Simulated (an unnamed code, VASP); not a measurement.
# One calculation of Ga2S, two programs

```
Ga S
1.0
     4.90382    0.00000    0.00000
    -2.45191    4.24683    0.00000
     0.00000    0.00000    2.69558
Ga S
2 1
Direct
  0.33333 0.66667 0.50000
  0.66667 0.33333 0.50000
  0.00000 0.00000 0.50000
```

Alike in both runs: functional PBE; k mesh 6 × 6 × 4; occupations gaussian, width 0.1 eV; no spin polarisation.

The unnamed code relaxed the structure, and its values are those at the end. VASP's run is a single point on that final structure, the one shown.

|  | VASP | unnamed code |
| --- | --- | --- |
| version | VASP 6.6.1 | unnamed code |
| potentials or method | VASP PAW PBE potentials, release 64 (Ga_d, S) | scalar-relativistic, plane waves, PAW |
| plane-wave cutoff (eV) | 520 | 420 |
| valence electrons in the cell | 32 | 32 |

|  | VASP | unnamed code | unnamed code less VASP |
| --- | --- | --- | --- |
| gap on the k mesh at the Fermi level (eV) | none | none | - |
| pressure (GPa) | -0.1 | -0.1 | -0.01 |

A gap of «none» marks a metal or a gap that the smearing closes.

The k mesh is coarse, so the values compare programs but aren't converged.

Run times:

- unnamed code: 38 s of wall time on 1 thread of an Intel Xeon Platinum 8488C (Sapphire Rapids), started by `dft run input.yaml --threads 1 --pin off --max-ram 2048MiB --backend cpu --events-out ev --progress --plain --runs-dir out`.

Each run was timed once on a shared host, so it is rough. The unnamed code's time covers its whole relaxation, of 24 steps. The unnamed code was a development build. These times show the scale of the cost.
